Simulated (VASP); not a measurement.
# SiO2 (P4_2/mnm) in VASP: notebook

Runs on SiO2. Level: HSE06. Tasks: single point.

Everything below comes from runs of VASP 6.6.1. Logs are shortened: lines on timing, memory, paths and dates and some standing lists are left out, and cuts for length are marked.

### 1 The cell of the first run

It takes space group P4_2/mnm (No. 136, tetragonal). Conventional cell: a = 4.101 Å, b = 4.101 Å, c = 2.698 Å, α = 90.00°, β = 90.00°, γ = 90.00°. Within 2.3 Å of Si (site symmetry mmm) lie 6 O at 1.76 to 1.77 Å. O (site symmetry m2m) has 3 Si at 1.76 to 1.77 Å and 1 O at 2.27 Å within 2.3 Å.

### 2 Single point, HSE06 (epitaxial xy strain -2.0%)

POSCAR

```
SiO2
1.0
    4.1014850227      0.0000000000      0.0000000000
    0.0000000000      4.1014850227      0.0000000000
    0.0000000000      0.0000000000      2.6980205547
Si O
2 4
Direct
    0.0000000000      0.0000000000      0.0000000000
    0.5000000000      0.5000000000      0.5000000000
    0.3043210743      0.3043210743      0.0000000000
    0.1956789257      0.8043210743      0.5000000000
    0.8043210743      0.1956789257      0.5000000000
    0.6956789257      0.6956789257      0.0000000000
```

INCAR.step1

```
SYSTEM = SiO2
PREC     = Accurate       ! precision mode
ENCUT    = 520            ! plane-wave cutoff, eV
EDIFF    = 1E-5           ! SCF threshold, eV
ISMEAR   = 0              ! smearing method
SIGMA    = 0.01           ! smearing width, eV
LREAL    = .False.        ! projectors in reciprocal space
LASPH    = .True.         ! aspherical terms in the spheres
NELM     = 100            ! most SCF steps
ALGO     = Normal         ! electronic algorithm
ISIF     = 2              ! what is computed and relaxed
LWAVE    = .True.         ! write WAVECAR
LCHARG   = .False.        ! write CHGCAR
GGA      = PE             ! functional
NBANDS   = 25             ! bands
KPAR     = 4
```

INCAR.step2

```
SYSTEM = SiO2
PREC     = Accurate       ! precision mode
ENCUT    = 520            ! plane-wave cutoff, eV
EDIFF    = 1E-7           ! SCF threshold, eV
ISMEAR   = 0              ! smearing method
SIGMA    = 0.01           ! smearing width, eV
LREAL    = .False.        ! projectors in reciprocal space
LASPH    = .True.         ! aspherical terms in the spheres
NELM     = 100            ! most SCF steps
ALGO     = Normal         ! electronic algorithm
ISIF     = 2              ! what is computed and relaxed
LWAVE    = .False.        ! write WAVECAR
LCHARG   = .False.        ! write CHGCAR
GGA      = PE             ! functional
LHFCALC  = .True.         ! exact exchange
HFSCREEN = 0.2079         ! screening, 1/A
PRECFOCK = Fast         
ISTART   = 1            
NBANDS   = 25             ! bands
KPAR     = 4
```

KPOINTS

```
regular mesh
0
Gamma
  4 4 6
  0 0 0
```

Potentials or basis: VASP PAW PBE potentials, release 64 (Si, O).

Launch:

```sh
> cat potpaw_PBE.64/Si/POTCAR potpaw_PBE.64/O/POTCAR > POTCAR
> cp INCAR.step1 INCAR
> mpirun -np 4 vasp_std > vasp.out
> cp INCAR.step2 INCAR
> mpirun -np 4 vasp_std > vasp.out
```

OUTCAR:

```text
SYSTEM = SiO2
   PREC = Accurate
   ENCUT = 520
   EDIFF = 1E-7
   ISMEAR = 0
   LREAL = .False.
   LASPH = .True.
   NELM = 100
   ISIF = 2
   GGA = PE
   LHFCALC = .True.
   HFSCREEN = 0.2079
   PRECFOCK = Fast
   ISTART = 1

 ion  position               nearest neighbor table
   1  0.000  0.000  0.000-   4 1.76   5 1.76   4 1.76   5 1.76   3 1.77   6 1.77
   2  0.500  0.500  0.500-   3 1.76   6 1.76   3 1.76   6 1.76   5 1.77   4 1.77
   3  0.304  0.304  0.000-   2 1.76   2 1.76   1 1.77
   4  0.196  0.804  0.500-   1 1.76   1 1.76   2 1.77
   5  0.804  0.196  0.500-   1 1.76   1 1.76   2 1.77
   6  0.696  0.696  0.000-   2 1.76   2 1.76   1 1.77

  LATTYP: Found a simple tetragonal cell.
 ALAT       =     4.1014850227
 C/A-ratio  =     0.6578155326

  Lattice vectors:

 A1 = (   4.1014850227,   0.0000000000,   0.0000000000)
 A2 = (   0.0000000000,   4.1014850227,   0.0000000000)
 A3 = (   0.0000000000,   0.0000000000,   2.6980205547)

Analysis of symmetry for initial positions (statically):
=====================================================================
 Subroutine PRICEL returns:
 Original cell was already a primitive cell.

 Routine SETGRP: Setting up the symmetry group for a
 simple tetragonal supercell.

 Subroutine GETGRP returns: Found 16 space group operations
 (whereof  8 operations were pure point group operations)
 out of a pool of 16 trial point group operations.

The static configuration has the point symmetry D_2h.
 The point group associated with its full space group is D_4h.

Analysis of symmetry for dynamics (positions and initial velocities):
=====================================================================
 Subroutine PRICEL returns:
 Original cell was already a primitive cell.

 Routine SETGRP: Setting up the symmetry group for a
 simple tetragonal supercell.

 Subroutine GETGRP returns: Found 16 space group operations
 (whereof  8 operations were pure point group operations)
 out of a pool of 16 trial point group operations.

The dynamic configuration has the point symmetry D_2h.
 The point group associated with its full space group is D_4h.

 Subroutine INISYM returns: Found 16 space group operations
 (whereof  8 operations are pure point group operations),
 and found     1 'primitive' translations

[... 110 lines left out ...]
   TEBEG  =    0.0;   TEEND  =   0.0 temperature during run
   PSTRESS=    0.0 pullay stress
   NELECT =      32.0000    total number of electrons
   NUPDOWN=      -1.0000    fix difference up-down
   EMIN   =  10.00;   EMAX   =-10.00  energy-range for DOS
   EFERMI =   0.00;   METHOD = LEGACY
   ISMEAR =     0;   SIGMA  =   0.01  broadening in eV -4-tet -1-fermi 0-gaus
   EFERMI_NEDOS =   21; number of points for ismear=-14 and -15
   IALGO  =     38    algorithm
   IMIX   =      1    mixing-type and parameters
     AMIX     =   0.40;   BMIX     =  1.00
     AMIX_MAG =   1.60;   BMIX_MAG =  1.00
  volume/ion in A,a.u.               =       7.56        51.05
  Fermi-wavevector in a.u.,A,eV,Ry     =   1.457076  2.753475 28.886143  2.123072
  Thomas-Fermi vector in A             =   2.573920
   LORBIT       =      0    0 simple, 1 ext, 2 COOP (PROOUT), +10 PAW based schemes
   GGA     = PE    functional components
   LHFCALC =     T    Hartree Fock is set to
   PRECFOCK=fast      Normal, Fast or Accurate (Low or Medium for compatibility)
   ENCUT4O =  -1.0   cutoff for four orbital integrals eV
   NKREDX  =     1    reduce k-point grid by
   NKREDY  =     1    reduce k-point grid by
   NKREDZ  =     1    reduce k-point grid by
   AEXX    =    0.2500 exact exchange contribution
   HFSCREEN=    0.2079 screening length (either q_TF or 0.3 A-1)
   HFSCREENC=   0.2079 screening length for correlation (either q_TF or 0.3 A-1)
   ENCUTFOCK=  -1.0 apply spherical cutoff to Coloumb kernel
   IVDW    =     0    specifies the selected vdW correction
   LEPSILON=     F    determine dielectric tensor
   LRPA    =     F    only Hartree local field effects (RPA)
 non-spin polarized calculation
 Gauss-broadening in eV      SIGMA  =   0.01
  energy-cutoff  :      520.00
  volume of cell :       45.39
 maximum number of plane-waves:      1240
 NGX is ok and might be reduce to    32

 number of electron      31.9999961 magnetization

 Free energy of the ion-electron system (eV)
  ---------------------------------------------------
  ext. energy  EPLUGINS =         0.00000000
  ---------------------------------------------------
  free energy    TOTEN  =       -57.23352925 eV

  energy without entropy =      -57.23352925  energy(sigma->0) =      -57.23352925

 E-fermi :   7.4151     XC(G=0): -10.1519

 val. band max:        7.2589465903   @ k =   0.0000   0.0000   0.0000
 cond. band min:      15.2849795735   @ k =   0.0000   0.0000   0.0000
 fundamental gap:      8.0260329832
 Fermi energy:         7.4151315066

 k-point     1 :       0.0000    0.0000    0.0000
  band No.  band energies     occupation
      1     -17.2221      2.00000
      2     -13.2371      2.00000
      3     -13.2371      2.00000
      4     -12.7840      2.00000
      5      -4.4332      2.00000
      6       0.3643      2.00000
[... 661 lines left out ...]
     24      23.6326      0.00000
     25      25.8693      0.00000

------------------------ aborting loop because EDIFF is reached ----------------------------------------

  FORCE on cell =-STRESS in cart. coord.  units (eV):
  Direction    XX          YY          ZZ          XY          YZ          ZX
  --------------------------------------------------------------------------------------
  -------------------------------------------------------------------------------------
  Total        3.0135581      3.0135581     -0.6609421     -0.0000000      0.0000000      0.0000000
  in kB      106.3806482    106.3806482    -23.3317069     -0.0000000      0.0000000      0.0000000
  external PRESSURE =      63.1431965 kB  Pullay stress =       0.0000000 kB

 VOLUME and BASIS-vectors are now :
 -----------------------------------------------------------------------------
  energy-cutoff  :      520.00
  volume of cell :       45.39
      direct lattice vectors                 reciprocal lattice vectors
     4.101485023  0.000000000  0.000000000     0.243814129  0.000000000  0.000000000
     0.000000000  4.101485023  0.000000000     0.000000000  0.243814129  0.000000000
     0.000000000  0.000000000  2.698020555     0.000000000  0.000000000  0.370642098

 POSITION                                       TOTAL-FORCE (eV/Angst)
 -----------------------------------------------------------------------------------
      0.00000      0.00000      0.00000         0.000000      0.000000     -0.000000
      2.05074      2.05074      1.34901         0.000000      0.000000     -0.000000
      1.24817      1.24817      0.00000         0.032853      0.032853      0.000000
      0.80257      3.29891      1.34901        -0.032853      0.032853     -0.000000
      3.29891      0.80257      1.34901         0.032853     -0.032853      0.000000
      2.85332      2.85332      0.00000        -0.032853     -0.032853     -0.000000
 -----------------------------------------------------------------------------------
    total drift:                                0.000014      0.000013     -0.000002

  FREE ENERGIE OF THE ION-ELECTRON SYSTEM (eV)
  ---------------------------------------------------
  free  energy   TOTEN  =       -57.2335292483 eV

  energy  without entropy=      -57.2335292483  energy(sigma->0) =      -57.23352925
```

Run time: 15 min. Hardware: 4 MPI ranks of Oxide Virtual Turin-like, shared host; peak memory 0.24 GiB.

Results:

```
Free energy            : -57.2335 eV
Pressure               : 6.3 GPa
Largest force          : 0.046 eV/Å
Band gap on the k mesh : 8.03 eV
```

Forces on the atoms (eV/Å):
```
Si   0.000  0.000  0.000
Si   0.000  0.000  0.000
O    0.033  0.033  0.000
O   -0.033  0.033  0.000
O    0.033 -0.033  0.000
O   -0.033 -0.033  0.000
```

Stress tensor (GPa, compression positive):
```
10.64  0.00  0.00
 0.00 10.64  0.00
 0.00  0.00 -2.33
```

Caveat: the cell differs from its parent crystal (epitaxial xy strain -2.0%); the stress differs along the axes, from -2 to 11 GPa; the structure was generated, so it needn't be the stable form of SiO2; the PAW data sets were made with another functional, which shifts forces and pressure a little.

### 3 Single point, HSE06 (epitaxial xy strain +4.0%)

POSCAR

```
SiO2
1.0
    4.3525963506      0.0000000000      0.0000000000
    0.0000000000      4.3525963506      0.0000000000
    0.0000000000      0.0000000000      2.6210924487
Si O
2 4
Direct
    0.0000000000      0.0000000000      0.0000000000
    0.5000000000      0.5000000000      0.5000000000
    0.3115103669      0.3115103669      0.0000000000
    0.1884896331      0.8115103669      0.5000000000
    0.8115103669      0.1884896331      0.5000000000
    0.6884896331      0.6884896331      0.0000000000
```

INCAR.step1

```
SYSTEM = SiO2
PREC = Accurate
ENCUT = 520
EDIFF = 1E-5
ISMEAR = 0
SIGMA = 0.01
LREAL = .FALSE.
LASPH = .TRUE.
NELM = 100
ALGO = Normal
ISIF = 2
LWAVE = .TRUE.
NBANDS = 25
GGA = PE
KPAR = 4
```

INCAR.step2

```
SYSTEM = SiO2
PREC = Accurate
ENCUT = 520
EDIFF = 1E-7
ISMEAR = 0
SIGMA = 0.01
LREAL = .FALSE.
LASPH = .TRUE.
NELM = 100
ALGO = Normal
ISIF = 2
LWAVE = .FALSE.
LCHARG = .TRUE.
GGA = PE
LHFCALC = .TRUE.
HFSCREEN = 0.2079
PRECFOCK = Fast
LVHAR = .TRUE.
NBANDS = 25
ISTART = 1
KPAR = 4
```

KPOINTS

```
regular mesh
0
G
  4 4 6
  0 0 0
```

Potentials or basis: VASP PAW PBE potentials, release 64 (Si, O).

Launch:

```sh
> cat potpaw_PBE.64/Si/POTCAR potpaw_PBE.64/O/POTCAR > POTCAR
> cp INCAR.step1 INCAR
> mpirun -np 4 vasp_std > vasp.out
> cp INCAR.step2 INCAR
> mpirun -np 4 vasp_std > vasp.out
```

OUTCAR:

```text
SYSTEM = SiO2
   PREC = Accurate
   ENCUT = 520
   EDIFF = 1E-7
   ISMEAR = 0
   LREAL = .FALSE.
   LASPH = .TRUE.
   NELM = 100
   ISIF = 2
   GGA = PE
   LHFCALC = .TRUE.
   HFSCREEN = 0.2079
   PRECFOCK = Fast
   ISTART = 1

 ion  position               nearest neighbor table
   1  0.000  0.000  0.000-   4 1.75   5 1.75   4 1.75   5 1.75   3 1.92   6 1.92
   2  0.500  0.500  0.500-   3 1.75   6 1.75   3 1.75   6 1.75   5 1.92   4 1.92
   3  0.312  0.312  0.000-   2 1.75   2 1.75   1 1.92
   4  0.188  0.812  0.500-   1 1.75   1 1.75   2 1.92
   5  0.812  0.188  0.500-   1 1.75   1 1.75   2 1.92
   6  0.688  0.688  0.000-   2 1.75   2 1.75   1 1.92

  LATTYP: Found a simple tetragonal cell.
 ALAT       =     4.3525963506
 C/A-ratio  =     0.6021905634

  Lattice vectors:

 A1 = (   4.3525963506,   0.0000000000,   0.0000000000)
 A2 = (   0.0000000000,   4.3525963506,   0.0000000000)
 A3 = (   0.0000000000,   0.0000000000,   2.6210924487)

Analysis of symmetry for initial positions (statically):
=====================================================================
 Subroutine PRICEL returns:
[... 191 lines left out ...]
 cond. band min:      12.8037665490   @ k =   0.0000   0.0000   0.0000
 fundamental gap:      7.0357204960
 Fermi energy:         5.8150083371

 k-point     1 :       0.0000    0.0000    0.0000
  band No.  band energies     occupation
      1     -17.7692      2.00000
      2     -14.4833      2.00000
      3     -14.3028      2.00000
      4     -14.3028      2.00000
      5      -4.7705      2.00000
      6      -0.5711      2.00000
[... 661 lines left out ...]
     24      21.7998      0.00000
     25      23.8317      0.00000

------------------------ aborting loop because EDIFF is reached ----------------------------------------

  FORCE on cell =-STRESS in cart. coord.  units (eV):
  Direction    XX          YY          ZZ          XY          YZ          ZX
  --------------------------------------------------------------------------------------
  -------------------------------------------------------------------------------------
  Total       -5.4847754     -5.4847754     -0.6262796     -0.0000000      0.0000000      0.0000000
  in kB     -176.9661911   -176.9661911    -20.2069025     -0.0000000      0.0000000      0.0000000
  external PRESSURE =    -124.7130949 kB  Pullay stress =       0.0000000 kB

 VOLUME and BASIS-vectors are now :
 -----------------------------------------------------------------------------
  energy-cutoff  :      520.00
  volume of cell :       49.66
      direct lattice vectors                 reciprocal lattice vectors
     4.352596351  0.000000000  0.000000000     0.229747930  0.000000000  0.000000000
     0.000000000  4.352596351  0.000000000     0.000000000  0.229747930  0.000000000
     0.000000000  0.000000000  2.621092449     0.000000000  0.000000000  0.381520309

 POSITION                                       TOTAL-FORCE (eV/Angst)
 -----------------------------------------------------------------------------------
      0.00000      0.00000      0.00000         0.000000      0.000000      0.000000
      2.17630      2.17630      1.31055         0.000000      0.000000      0.000000
      1.35588      1.35588      0.00000         0.041285      0.041285      0.000000
      0.82042      3.53218      1.31055        -0.041285      0.041285      0.000000
      3.53218      0.82042      1.31055         0.041285     -0.041285      0.000000
      2.99672      2.99672      0.00000        -0.041285     -0.041285      0.000000
 -----------------------------------------------------------------------------------
    total drift:                               -0.000003     -0.000004     -0.000002

  FREE ENERGIE OF THE ION-ELECTRON SYSTEM (eV)
  ---------------------------------------------------
  free  energy   TOTEN  =       -57.0646476899 eV

  energy  without entropy=      -57.0646476899  energy(sigma->0) =      -57.06464769
```

OUTCAR.step1:

```text
SYSTEM = SiO2
   PREC = Accurate
   ENCUT = 520
   EDIFF = 1E-5
   ISMEAR = 0
   LREAL = .FALSE.
   LASPH = .TRUE.
   NELM = 100
[... 907 lines left out ...]
      0.82042      3.53218      1.31055         0.132271     -0.132271      0.000000
      3.53218      0.82042      1.31055        -0.132271      0.132271     -0.000000
      2.99672      2.99672      0.00000         0.132271      0.132271     -0.000000
 -----------------------------------------------------------------------------------
    total drift:                                0.000000      0.000000     -0.000000

  FREE ENERGIE OF THE ION-ELECTRON SYSTEM (eV)
  ---------------------------------------------------
  free  energy   TOTEN  =       -46.1976599670 eV

  energy  without entropy=      -46.1976599670  energy(sigma->0) =      -46.19765997
```

Wall time 12 min (4 MPI ranks of Oxide Virtual Turin-like, shared host); peak memory 0.24 GiB.

Results:

* Free energy: -57.0646 eV
* Pressure: -12.5 GPa
* Largest force: 0.058 eV/Å
* Band gap on the k mesh: 7.04 eV

Forces in eV/Å, atoms in the order of the input:
```
Si   0.000  0.000  0.000
Si   0.000  0.000  0.000
O    0.041  0.041  0.000
O   -0.041  0.041  0.000
O    0.041 -0.041  0.000
O   -0.041 -0.041  0.000
```

Caveat: the cell differs from its parent crystal (epitaxial xy strain +4.0%); the stress differs along the axes, from -18 to -2 GPa; the structure was generated, so it needn't be the stable form of SiO2; the PAW data sets were made with another functional, which shifts forces and pressure a little.
